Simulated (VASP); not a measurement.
A run of VASP 6.6.1 is set up as follows.

Contents of INCAR:

```
SYSTEM = Al2VN3
PREC = Accurate ; ENCUT = 600
EDIFF = 1E-7 ; ISMEAR = 0
SIGMA = 0.1 ; LREAL = .FALSE.
LASPH = .TRUE. ; NELM = 200
ALGO = Normal ; ISIF = 3
LWAVE = .FALSE. ; LCHARG = .FALSE.
ISPIN = 2 ; MAGMOM = 0 0 2 0 0 0
LORBIT = 11 ; LMAXMIX = 4
GGA = PE ; IBRION = 2
NSW = 90 ; EDIFFG = -0.04
GGA_COMPAT = .FALSE. ; NELMIN = 4
```

File KPOINTS:

```
regular mesh
0
G
  6 6 2
  0 0 0
```

Contents of POSCAR:

```
Al2VN3
1.0
    3.2960529000      0.0000000000      0.0000000000
   -1.6480264500      2.8544655500      0.0000000000
    0.0000000000      0.0000000000      8.0736477800
Al V N
2 1 3
Direct
    0.3333333300      0.6666666700      0.3333333300
    0.6666666700      0.3333333300      0.6666666700
    0.0000000000      0.0000000000      0.0000000000
    0.3333333300      0.6666666700      0.8333333300
    0.6666666700      0.3333333300      0.1666666700
    0.0000000000      0.0000000000      0.5000000000
```

Potentials or basis: VASP PAW PBE potentials, release 64 (Al, V_sv, N).

The run is started by

```bash
$ cat potpaw_PBE.64/Al/POTCAR potpaw_PBE.64/V_sv/POTCAR potpaw_PBE.64/N/POTCAR > POTCAR
$ mpirun -np 1 vasp_std > vasp.out
```

**Question.** What does it give for the space group after relaxing (to 0.1 Å)?

**Answer.** P-3m1 (No. 164).

**Question.** Estimate the relaxed cell.

**Answer.** a = 2.860 Å, b = 2.860 Å, c = 7.225 Å, α = 90.00°, β = 90.00°, γ = 120.00°.

Forces on the atoms (eV/Å):
```
Al   0.000  0.000  0.012
Al   0.000  0.000 -0.012
V    0.000  0.000  0.000
N    0.000  0.000 -0.005
N    0.000  0.000  0.005
N    0.000  0.000  0.000
```

Caveat: the k points lie up to 0.43 Å⁻¹ apart in the final cell, too coarse for converged energies and pressures of a metal; the moments typed at the start vanished in this run.

Cost: the PBE cell relaxation behind this (6 atoms in its input) needed 11 min of wall time on one MPI rank of virtual AMD Turin. The host was shared, so the time is rough.
